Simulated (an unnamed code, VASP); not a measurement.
**Two plane-wave programs on BN**

The input INCAR:

```
SYSTEM = BN
PREC = Accurate ; ENCUT = 520
EDIFF = 1E-6 ; ISMEAR = 0
SIGMA = 0.05 ; LREAL = .False.
LASPH = .True. ; NELM = 60
ALGO = Normal ; ISIF = 2
LWAVE = .False. ; LCHARG = .True.
LELF = .True. ; LVHAR = .True.
NBANDS = 16
```

The input KPOINTS:

```
Automatic mesh
0
Gamma
  12 12 4
  0 0 0
```

File POSCAR:

```
BN
1.0
    2.5891977519      0.0000000000      0.0000000000
   -1.2945988760      2.2423110286      0.0000000000
    0.0000000000      0.0000000000      6.2868310614
B N
2 2
Direct
    0.3333333333      0.6666666667      0.2500000000
    0.6666666667      0.3333333333      0.7500000000
    0.3333333333      0.6666666667      0.7500000000
    0.6666666667      0.3333333333      0.2500000000
```

Input for the unnamed code:

```yaml
crystal:
  lattice:
    - [2.5891977519, 0.0, 0.0]
    - [-1.294598876, 2.2423110286, 0.0]
    - [0.0, 0.0, 6.2868310614]
  atoms:
    - { symbol: B, position: [0.3333333333, 0.6666666667, 0.25] }
    - { symbol: B, position: [0.6666666667, 0.3333333333, 0.75] }
    - { symbol: "N", position: [0.3333333333, 0.6666666667, 0.75] }
    - { symbol: "N", position: [0.6666666667, 0.3333333333, 0.25] }
basis:
  ecutwfc: 520.0
kpoints:
  mp_grid: { grid: [12, 12, 4] }
hamiltonian:
  xc: lda
  pseudopotentials: { kind: paw, paw: { folder: soft_1 } }
scf:
  occupations: { method: gaussian, width: 0.05 }
output:
  forces: true
  stress: true
  eigenvalues: true
```

Alike in both runs: task single point; functional LDA; k mesh 12 × 12 × 4; occupations gaussian, width 0.05 eV; no spin polarisation.

```csv
,VASP,unnamed code
version,VASP 6.6.1,unnamed code
potentials or method,"VASP PAW LDA potentials, release 64 (B, N), cutoff 520 eV","scalar-relativistic, plane waves, PAW"
valence electrons in the cell,16,16
```

```tsv
	VASP	unnamed code	unnamed code less VASP
gap on the k mesh at the Fermi level (eV)	3.79	3.80	+0.010
least direct gap on the mesh (eV)	4.07	4.08	+0.010
pressure (GPa)	-25.3	-25.8	-0.49
traceless stress, the component that is largest in VASP (GPa)	25.81	26.47	+0.655
```

LDA's correlation is that of Perdew and Zunger in VASP and of Perdew and Wang (1992) in the unnamed code.

Time and hardware:

- unnamed code: 1.2 s of wall time on 1 thread of an Intel Xeon 6975P-C (Granite Rapids), started by `dft run input.yaml --threads 1 --pin off --max-ram 2048MiB --backend cpu --events-out ev --progress --plain --runs-dir out`.

Each time is that of a single run on a shared host, so it is rough. A time includes anything else that the run computed. The unnamed code was a development build.
